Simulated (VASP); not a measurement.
Wanted: the native input for a VASP 6.6.1 run.

| Item | Value |
| --- | --- |
| Task | single point |
| Functional | PBE |
| Potentials or basis | VASP PAW PBE potentials, release 64 (Hf_pv, O) |
| Cutoff | 520 eV |
| k mesh | 1 × 1 × 1 |
| Occupations | fermi-dirac, width 0.01 eV |
| Spin | no spin polarisation |
| Dipole correction | no |
| Further INCAR settings | ALGO = Normal; EDIFF = 1e-06; NBANDS = 102 |

The structure of Hf8O15 (a cell with a defect) (vacancy hop of O) lies in POSCAR:

```
Hf8O15
1.0
    0.0000000000      5.0697034800      5.1017273300
    5.2943205200      0.0000000000      5.1017273300
    5.2943205200      5.0697034800      0.0000000000
Hf O
8 15
Direct
    0.2459964899      0.0126778086      0.0198402609
    0.7334203601      0.5094407792      0.5357800169
    0.2729943759      0.4796994759      0.9951094039
    0.7777539354      0.9769465637      0.4886395576
    0.2267761041      0.0317922810      0.5026710634
    0.7204868289      0.5283638018      0.0092163816
    0.2553119892      0.4955867028      0.4744819790
    0.7621680896      0.9922188162      0.9698846702
    0.0345701436      0.3268438074      0.0444085513
    0.5356177080      0.8335523091      0.5394812705
    0.9091931364      0.9577683179      0.1678337864
    0.1111426330      0.3850848878      0.3530947620
    0.6043154120      0.8877445706      0.8487949823
    0.3435556428      0.6490710462      0.1143622849
    0.8427922248      0.1495687855      0.6145499934
    0.1388638566      0.8565631688      0.4055219526
    0.4167924571      0.4472718743      0.6744916113
    0.4091935466      0.0993087568      0.1352890307
    0.8946002270      0.5910298553      0.6484923496
    0.2096823045      0.1594744668      0.7132449931
    0.7212960583      0.6516129698      0.2117771482
    0.0879067192      0.7870497526      0.8331844954
    0.5781731541      0.2863368738      0.3367097846
```

One way to write it, as run:

INCAR

```
SYSTEM = Hf8O15
PREC = Accurate ; ENCUT = 520
EDIFF = 1E-6 ; ISMEAR = -1
SIGMA = 0.01 ; LREAL = .FALSE.
LASPH = .TRUE. ; NELM = 120
ALGO = Normal ; ISIF = 2
LWAVE = .FALSE. ; LCHARG = .FALSE.
GGA = PE ; NBANDS = 102
GGA_COMPAT = .FALSE.
```

KPOINTS

```
regular mesh
0
G
  1 1 1
  0 0 0
```

Potentials or basis: VASP PAW PBE potentials, release 64 (Hf_pv, O).

The run is started by

```bash
$ cat potpaw_PBE.64/Hf_pv/POTCAR potpaw_PBE.64/O/POTCAR > POTCAR
$ mpirun -np 1 vasp_gam > vasp.out
```

Results of the run:

```yaml
Pressure: -4.8 GPa
Largest_force: 0.161 eV/Å
Band_gap_on_the_k_mesh: 2.33 eV
```

Caveat: the k points lie up to 1.06 Å⁻¹ apart; spin-orbit coupling is left out, which moves the levels of the heavy elements.

Run time: 69 s on 1 thread of AMD EPYC 9R45 (Zen 5), on a shared host, peak memory 0.34 GiB.
